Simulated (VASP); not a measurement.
# SiGe3 (P-4m2) in VASP: further runs

The runs below take SiGe3 through single point, with PBE.

Program: VASP 6.6.1. These are calculated values, not measurements. Logs are shortened: lines on timing, memory, paths and dates and some standing lists are left out, and cuts for length are marked.

## Step 1: The cell of the first run

Symmetry: P-4m2, No. 115, tetragonal system. The conventional cell has a = 3.937 Å, b = 3.937 Å, c = 5.542 Å, α = 90.00°, β = 90.00°, γ = 90.00°. Within 3.2 Å of Si (site symmetry -4m2) lie 4 Ge at 2.39 Å. Within 3.2 Å of Ge (site symmetry 2mm) lie 2 Si at 2.39 Å and 2 Ge at 2.43 Å. Ge (site symmetry -4m2) has 4 Ge at 2.43 Å within 3.2 Å.

## Step 2: Single point, PBE (volume changed by -6%)

Contents of INCAR:

```
SYSTEM = SiGe3
PREC     = Accurate       ! precision mode
ENCUT    = 520            ! plane-wave cutoff, eV
EDIFF    = 1E-6           ! SCF threshold, eV
ISMEAR   = 0              ! smearing method
SIGMA    = 0.01           ! smearing width, eV
LREAL    = .FALSE.        ! projectors in reciprocal space
LASPH    = .TRUE.         ! aspherical terms in the spheres
NELM     = 100            ! most SCF steps
ALGO     = Normal         ! electronic algorithm
ISIF     = 2              ! what is computed and relaxed
LWAVE    = .FALSE.        ! write WAVECAR
LCHARG   = .TRUE.         ! write CHGCAR
GGA      = PE             ! functional
LELF     = .TRUE.         ! ELF
LVHAR    = .TRUE.       
NBANDS   = 31             ! bands
```

Contents of KPOINTS:

```
regular mesh
0
G
  6 6 4
  0 0 0
```

Contents of POSCAR:

```
SiGe3
1.0
    3.9369861493      0.0000000000      0.0000000000
    0.0000000000      3.9369861493      0.0000000000
    0.0000000000      0.0000000000      5.5423742199
Si Ge
1 3
Direct
    0.0000000000      0.0000000000      0.0000000000
    0.0000000000      0.5000000000      0.2435039931
    0.5000000000      0.5000000000      0.5000000000
    0.5000000000      0.0000000000      0.7564960069
```

Potentials or basis: VASP PAW PBE potentials, release 64 (Si, Ge_d).

Command:

```bash
cat potpaw_PBE.64/Si/POTCAR potpaw_PBE.64/Ge_d/POTCAR > POTCAR
mpirun -np 1 vasp_std > vasp.out
```

OUTCAR:

```text
SYSTEM = SiGe3
   PREC = Accurate
   ENCUT = 520
   EDIFF = 1E-6
   ISMEAR = 0
   LREAL = .FALSE.
   LASPH = .TRUE.
   NELM = 100
   ISIF = 2
   GGA = PE

 ion  position               nearest neighbor table
   1  0.000  0.000  0.000-   2 2.39   4 2.39   2 2.39   4 2.39
   2  0.000  0.500  0.244-   1 2.39   1 2.39   3 2.43   3 2.43
   3  0.500  0.500  0.500-   2 2.43   4 2.43   4 2.43   2 2.43
   4  0.500  0.000  0.756-   1 2.39   1 2.39   3 2.43   3 2.43

  LATTYP: Found a simple tetragonal cell.
 ALAT       =     3.9369861493
 C/A-ratio  =     1.4077708200

  Lattice vectors:

 A1 = (   3.9369861493,   0.0000000000,   0.0000000000)
 A2 = (   0.0000000000,   3.9369861493,   0.0000000000)
 A3 = (   0.0000000000,   0.0000000000,   5.5423742199)

Analysis of symmetry for initial positions (statically):
=====================================================================
 Subroutine PRICEL returns:
 Original cell was already a primitive cell.

 Routine SETGRP: Setting up the symmetry group for a
 simple tetragonal supercell.

 Subroutine GETGRP returns: Found  8 space group operations
 (whereof  8 operations were pure point group operations)
 out of a pool of 16 trial point group operations.

The static configuration has the point symmetry D_2d.

Analysis of symmetry for dynamics (positions and initial velocities):
=====================================================================
 Subroutine PRICEL returns:
 Original cell was already a primitive cell.

 Routine SETGRP: Setting up the symmetry group for a
 simple tetragonal supercell.

 Subroutine GETGRP returns: Found  8 space group operations
 (whereof  8 operations were pure point group operations)
 out of a pool of 16 trial point group operations.

The dynamic configuration has the point symmetry D_2d.

 Subroutine INISYM returns: Found  8 space group operations
 (whereof  8 operations are pure point group operations),
 and found     1 'primitive' translations

----------------------------------------------------------------------------------------

                                     Primitive cell

  volume of cell :      85.9060

  direct lattice vectors                    reciprocal lattice vectors
     3.936986149  0.000000000  0.000000000     0.254001402  0.000000000  0.000000000
     0.000000000  3.936986149  0.000000000     0.000000000  0.254001402  0.000000000
     0.000000000  0.000000000  5.542374220     0.000000000  0.000000000  0.180428091
[... 88 lines left out ...]
   EDIFF  = 0.1E-05   stopping-criterion for ELM
   LREAL  =      F    real-space projection
   EDIFFG = 0.1E-04   stopping-criterion for IOM
   NSW    =      0    number of steps for IOM
   IBRION =     -1    ionic relax: 0-MD 1-quasi-New 2-CG
   NFREE  =      0    steps in history (QN), initial steepest desc. (CG)
   ISIF   =      2    stress and relaxation
   ISYM   =      2    0-nonsym 1-usesym 2-fastsym
   POTIM  = 0.5000    time-step for ionic-motion
   TEBEG  =    0.0;   TEEND  =   0.0 temperature during run
   PSTRESS=    0.0 pullay stress
   NELECT =      46.0000    total number of electrons
   NUPDOWN=      -1.0000    fix difference up-down
   EMIN   =  10.00;   EMAX   =-10.00  energy-range for DOS
   EFERMI =   0.00;   METHOD = LEGACY
   ISMEAR =     0;   SIGMA  =   0.01  broadening in eV -4-tet -1-fermi 0-gaus
   EFERMI_NEDOS =   21; number of points for ismear=-14 and -15
   IALGO  =     38    algorithm
   IMIX   =      4    mixing-type and parameters
     AMIX     =   0.40;   BMIX     =  1.00
     AMIX_MAG =   1.60;   BMIX_MAG =  1.00
  volume/ion in A,a.u.               =      21.48       144.93
  Fermi-wavevector in a.u.,A,eV,Ry     =   1.329392  2.512186 24.045329  1.767282
  Thomas-Fermi vector in A             =   2.458557
   LORBIT       =      0    0 simple, 1 ext, 2 COOP (PROOUT), +10 PAW based schemes
   GGA     = PE    functional components
   LHFCALC =     F    Hartree Fock is set to
   AEXX    =    0.0000 exact exchange contribution
   IVDW    =     0    specifies the selected vdW correction
   LEPSILON=     F    determine dielectric tensor
   LRPA    =     F    only Hartree local field effects (RPA)
 non-spin polarized calculation
 Gauss-broadening in eV      SIGMA  =   0.01
  energy-cutoff  :      520.00
  volume of cell :       85.91
 maximum number of plane-waves:      2348
 NGX is ok and might be reduce to    30
   NGX = 15   NGY = 15   NGZ = 21

 number of electron      46.0000031 magnetization

 Free energy of the ion-electron system (eV)
  ---------------------------------------------------
  ext. energy  EPLUGINS =         0.00000000
  ---------------------------------------------------
  free energy    TOTEN  =       -18.81239991 eV

  energy without entropy =      -18.81239991  energy(sigma->0) =      -18.81239991

 E-fermi :   5.5176     XC(G=0):  -9.9166

 val. band max:        5.4116599906   @ k =   0.0000   0.0000   0.0000
 cond. band min:       5.7799157085   @ k =   0.5000   0.0000   0.5000
 fundamental gap:      0.3682557179
 Fermi energy:         5.5175870826

 k-point     1 :       0.0000    0.0000    0.0000
  band No.  band energies     occupation
      1     -19.3076      2.00000
      2     -19.3076      2.00000
      3     -19.2567      2.00000
      4     -19.2412      2.00000
      5     -19.2057      2.00000
      6     -19.1207      2.00000
[... 805 lines left out ...]
     30      12.5746      0.00000
     31      12.8179      0.00000

 [... further k-points ...]

------------------------ aborting loop because EDIFF is reached ----------------------------------------

  FORCE on cell =-STRESS in cart. coord.  units (eV):
  Direction    XX          YY          ZZ          XY          YZ          ZX
  --------------------------------------------------------------------------------------
  -------------------------------------------------------------------------------------
  Total        2.5357650      2.5357650      2.5242237      0.0000000      0.0000000      0.0000000
  in kB       47.2929027     47.2929027     47.0776527      0.0000000      0.0000000      0.0000000
  external PRESSURE =      47.2211527 kB  Pullay stress =       0.0000000 kB

 VOLUME and BASIS-vectors are now :
 -----------------------------------------------------------------------------
  energy-cutoff  :      520.00
  volume of cell :       85.91
      direct lattice vectors                 reciprocal lattice vectors
     3.936986149  0.000000000  0.000000000     0.254001402  0.000000000  0.000000000
     0.000000000  3.936986149  0.000000000     0.000000000  0.254001402  0.000000000
     0.000000000  0.000000000  5.542374220     0.000000000  0.000000000  0.180428091

 POSITION                                       TOTAL-FORCE (eV/Angst)
 -----------------------------------------------------------------------------------
      0.00000      0.00000      0.00000        -0.000000      0.000000      0.000000
      0.00000      1.96849      1.34959        -0.000000      0.000000     -0.009821
      1.96849      1.96849      2.77119        -0.000000     -0.000000      0.000000
      1.96849      0.00000      4.19278         0.000000      0.000000      0.009821
 -----------------------------------------------------------------------------------
    total drift:                                0.000000      0.000000      0.000000

  FREE ENERGIE OF THE ION-ELECTRON SYSTEM (eV)
  ---------------------------------------------------
  free  energy   TOTEN  =       -18.8123999133 eV

  energy  without entropy=      -18.8123999133  energy(sigma->0) =      -18.81239991
```

OSZICAR:

```text
N       E                     dE             d eps       ncg     rms          rms(c)
DAV:   1     0.396817072620E+03    0.39682E+03   -0.22876E+04  2206   0.375E+03
DAV:   2     0.493886576870E+02   -0.34743E+03   -0.33175E+03  1860   0.799E+02
DAV:   3    -0.156333770756E+02   -0.65022E+02   -0.64151E+02  2182   0.190E+02
DAV:   4    -0.189727112743E+02   -0.33393E+01   -0.33358E+01  2191   0.499E+01
DAV:   5    -0.190450119894E+02   -0.72301E-01   -0.72296E-01  2172   0.825E+00    0.529E+00
DAV:   6    -0.188858880337E+02    0.15912E+00   -0.79427E-02  2466   0.313E+00    0.316E+00
DAV:   7    -0.188086426362E+02    0.77245E-01   -0.14795E-01  2014   0.285E+00    0.226E-01
DAV:   8    -0.188112370732E+02   -0.25944E-02   -0.15820E-02  2230   0.203E+00    0.140E-01
DAV:   9    -0.188122476230E+02   -0.10105E-02   -0.17258E-03  2065   0.106E+00    0.581E-02
DAV:  10    -0.188123599993E+02   -0.11238E-03   -0.19937E-04  2494   0.267E-01    0.305E-02
DAV:  11    -0.188123975969E+02   -0.37598E-04   -0.70362E-05  2113   0.677E-02    0.721E-03
DAV:  12    -0.188123995706E+02   -0.19736E-05   -0.73073E-06  2292   0.271E-02    0.249E-03
DAV:  13    -0.188123999133E+02   -0.34271E-06   -0.99667E-07  1575   0.526E-02
   1 F= -.18812400E+02 E0= -.18812400E+02  d E =-.145837E-52
```

stdout:

```text
POSCAR found type information on POSCAR SiGe
 POSCAR found :  2 types and       4 ions
 scaLAPACK will be used
 LDA part: xc-table for (Slater+PW92), standard interpolation
 POSCAR, INCAR and KPOINTS ok, starting setup
 FFT: planning ... GRIDC
 FFT: planning ... GRID_SOFT
 FFT: planning ... GRID
 WAVECAR not read
 entering main loop
```

Run time: 72 s. Hardware: 1 thread of Intel Xeon Platinum 8488C (Sapphire Rapids), shared host; peak memory 0.22 GiB.

Results:

| Item | Value |
| --- | --- |
| Free energy | -18.8124 eV |
| Pressure | 4.7 GPa |
| Largest force | 0.010 eV/Å |
| Band gap on the k mesh | 0.37 eV, indirect (least direct gap 0.66 eV) |

Forces on the atoms (eV/Å):
```
Si   0.000  0.000  0.000
Ge   0.000  0.000 -0.010
Ge   0.000  0.000  0.000
Ge   0.000  0.000  0.010
```

 A k mesh can miss the band edges.

## Step 3: Single point, PBE (volume changed by -3%)

Contents of INCAR:

```
PREC = Accurate ; ENCUT = 520
EDIFF = 1E-6 ; ISMEAR = 0
SIGMA = 0.01 ; LREAL = F
LASPH = T ; NELM = 100
ALGO = Normal ; ISIF = 2
LWAVE = F ; LCHARG = F
GGA = PE ; NBANDS = 31
```

Contents of KPOINTS:

```
Automatic mesh
0
Gamma
  6 6 4
```

Contents of POSCAR:

```
SiGe3
1.0
    3.9784311544      0.0000000000      0.0000000000
    0.0000000000      3.9784311544      0.0000000000
    0.0000000000      0.0000000000      5.6007192887
Si Ge
1 3
Direct
    0.0000000000      0.0000000000      0.0000000000
    0.0000000000      0.5000000000      0.2435039931
    0.5000000000      0.5000000000      0.5000000000
    0.5000000000      0.0000000000      0.7564960069
```

Potentials or basis: VASP PAW PBE potentials, release 64 (Si, Ge_d).

Command:

```bash
cat potpaw_PBE.64/Si/POTCAR potpaw_PBE.64/Ge_d/POTCAR > POTCAR
mpirun -np 1 vasp_std > vasp.out
```

OUTCAR:

```text
PREC = Accurate
   ENCUT = 520
   EDIFF = 1E-6
   ISMEAR = 0
   LREAL = F
   LASPH = T
   NELM = 100
   ISIF = 2
   GGA = PE

 ion  position               nearest neighbor table
   1  0.000  0.000  0.000-   2 2.41   4 2.41   2 2.41   4 2.41
   2  0.000  0.500  0.244-   1 2.41   1 2.41   3 2.45   3 2.45
   3  0.500  0.500  0.500-   2 2.45   4 2.45   4 2.45   2 2.45
   4  0.500  0.000  0.756-   1 2.41   1 2.41   3 2.45   3 2.45

  LATTYP: Found a simple tetragonal cell.
 ALAT       =     3.9784311544
 C/A-ratio  =     1.4077708200

  Lattice vectors:

 A1 = (   3.9784311544,   0.0000000000,   0.0000000000)
 A2 = (   0.0000000000,   3.9784311544,   0.0000000000)
 A3 = (   0.0000000000,   0.0000000000,   5.6007192887)

Analysis of symmetry for initial positions (statically):
=====================================================================
 Subroutine PRICEL returns:
 Original cell was already a primitive cell.

 Routine SETGRP: Setting up the symmetry group for a
 simple tetragonal supercell.

[... 167 lines left out ...]
  free energy    TOTEN  =       -18.87092636 eV

  energy without entropy =      -18.87092636  energy(sigma->0) =      -18.87092636

 E-fermi :   5.1462     XC(G=0):  -9.7729

 val. band max:        5.1005964500   @ k =   0.0000   0.0000   0.0000
 cond. band min:       5.3717970088   @ k =   0.5000   0.0000   0.5000
 fundamental gap:      0.2712005588
 Fermi energy:         5.1462392336

 k-point     1 :       0.0000    0.0000    0.0000
  band No.  band energies     occupation
      1     -19.5766      2.00000
      2     -19.5766      2.00000
      3     -19.5285      2.00000
      4     -19.5145      2.00000
      5     -19.4819      2.00000
      6     -19.4058      2.00000
[... 805 lines left out ...]
     30      12.2434      0.00000
     31      12.4866      0.00000

 [... further k-points ...]

------------------------ aborting loop because EDIFF is reached ----------------------------------------

  FORCE on cell =-STRESS in cart. coord.  units (eV):
  Direction    XX          YY          ZZ          XY          YZ          ZX
  --------------------------------------------------------------------------------------
  -------------------------------------------------------------------------------------
  Total        1.1751245      1.1751245      1.1749683      0.0000000      0.0000000     -0.0000000
  in kB       21.2386531     21.2386531     21.2358301      0.0000000      0.0000000     -0.0000000
  external PRESSURE =      21.2377121 kB  Pullay stress =       0.0000000 kB

 VOLUME and BASIS-vectors are now :
 -----------------------------------------------------------------------------
  energy-cutoff  :      520.00
  volume of cell :       88.65
      direct lattice vectors                 reciprocal lattice vectors
     3.978431154  0.000000000  0.000000000     0.251355361  0.000000000  0.000000000
     0.000000000  3.978431154  0.000000000     0.000000000  0.251355361  0.000000000
     0.000000000  0.000000000  5.600719289     0.000000000  0.000000000  0.178548495

 POSITION                                       TOTAL-FORCE (eV/Angst)
 -----------------------------------------------------------------------------------
      0.00000      0.00000      0.00000         0.000000     -0.000000     -0.000000
      0.00000      1.98922      1.36380         0.000000     -0.000000     -0.005686
      1.98922      1.98922      2.80036        -0.000000      0.000000     -0.000000
      1.98922      0.00000      4.23692         0.000000     -0.000000      0.005686
 -----------------------------------------------------------------------------------
    total drift:                                0.000000      0.000000      0.000000

  FREE ENERGIE OF THE ION-ELECTRON SYSTEM (eV)
  ---------------------------------------------------
  free  energy   TOTEN  =       -18.8709263573 eV

  energy  without entropy=      -18.8709263573  energy(sigma->0) =      -18.87092636
```

stdout:

```text
POSCAR found type information on POSCAR SiGe
 POSCAR found :  2 types and       4 ions
 scaLAPACK will be used
 LDA part: xc-table for (Slater+PW92), standard interpolation
 POSCAR, INCAR and KPOINTS ok, starting setup
 FFT: planning ... GRIDC
 FFT: planning ... GRID_SOFT
 FFT: planning ... GRID
 WAVECAR not read
 entering main loop
```

Run time: 71 s. Hardware: 1 thread of Intel Xeon Platinum 8488C (Sapphire Rapids), shared host; peak memory 0.22 GiB.

Results:

| Property | Result |
| --- | --- |
| Free energy | -18.8709 eV |
| Pressure | 2.1 GPa |
| Largest force | 0.006 eV/Å |
| Band gap on the k mesh | 0.27 eV, indirect (least direct gap 0.65 eV) |

Forces in eV/Å, atoms in the order of the input:
```
Si   0.000  0.000  0.000
Ge   0.000  0.000 -0.006
Ge   0.000  0.000  0.000
Ge   0.000  0.000  0.006
```

Levels at points of the mesh, in eV from the valence-band top:
| k point | band 21 | band 22 | band 23 | band 24 | band 25 | band 26 |
| --- | --- | --- | --- | --- | --- | --- |
| (0.00, 0.00, 0.00) | -0.04 | 0.00 | 0.00 | 0.65 | 0.69 | 0.93 |
| (0.50, 0.00, 0.00) | -3.73 | -1.64 | -1.31 | 1.91 | 2.26 | 4.63 |
| (0.50, 0.50, 0.00) | -2.98 | -2.98 | -2.90 | 0.51 | 0.71 | 0.71 |
| (0.00, 0.00, 0.50) | -2.16 | -1.84 | -1.84 | 0.81 | 1.22 | 2.84 |
| (0.50, 0.00, 0.50) | -1.35 | -1.30 | -1.18 | 0.27 | 0.72 | 3.42 |
| (0.50, 0.50, 0.50) | -3.85 | -3.83 | -3.83 | 4.30 | 4.30 | 4.52 |

(Part 1 of 2 ends here.)
